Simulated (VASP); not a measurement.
Runs of VASP 6.6.1 on KTaO3. The structure is that of space group Pm-3m (No. 221), or close to it. The cells are those of the table. 

```csv
cell,gap on the mesh (eV),pressure (GPa)
"a = 4.081 Å, 5 atoms",2.42,-11.5
"a = 4.017 Å, 5 atoms",(a),-3.1
"a = 3.936 Å, 5 atoms",2.70,(b)
"a = 3.990 Å, 5 atoms",2.59,0.9
"a = 3.990, b = 4.070 Å, 5 atoms",2.52,-3.0
```

Alike in all rows: task single point; level r2SCAN; potentials or basis VASP PAW PBE potentials, release 64 (K_sv, Ta_pv, O); no spin polarisation; k mesh 6 × 6 × 6; cutoff (eV) 520; smearing gaussian 0.05 eV.

**Question.** Fill in the values left out.

**Answer.** (a) 2.54; (b) 10.5.

Caveats: the PAW data sets were made with another functional, which shifts forces and pressure a little; spin-orbit coupling is left out, which moves the levels of the heavy elements; the cell stands under tension (at least some runs); the cell stands under pressure (at least some runs); the stress differs along the axes, from -8 to -1 GPa (at least some runs).

A k mesh can miss the band edges, and the runs leave out spin-orbit coupling on Ta.

Time and hardware: 5 timed runs behind this (r2SCAN single point; inputs of 5 atoms) needed 87 s to 2.8 min of wall time each (median 91 s), on one MPI rank of Intel Xeon Platinum 8488C (Sapphire Rapids). Launch command: `mpirun -np 1 vasp_std > vasp.out`. The hosts were shared with other jobs, which can slow a run.
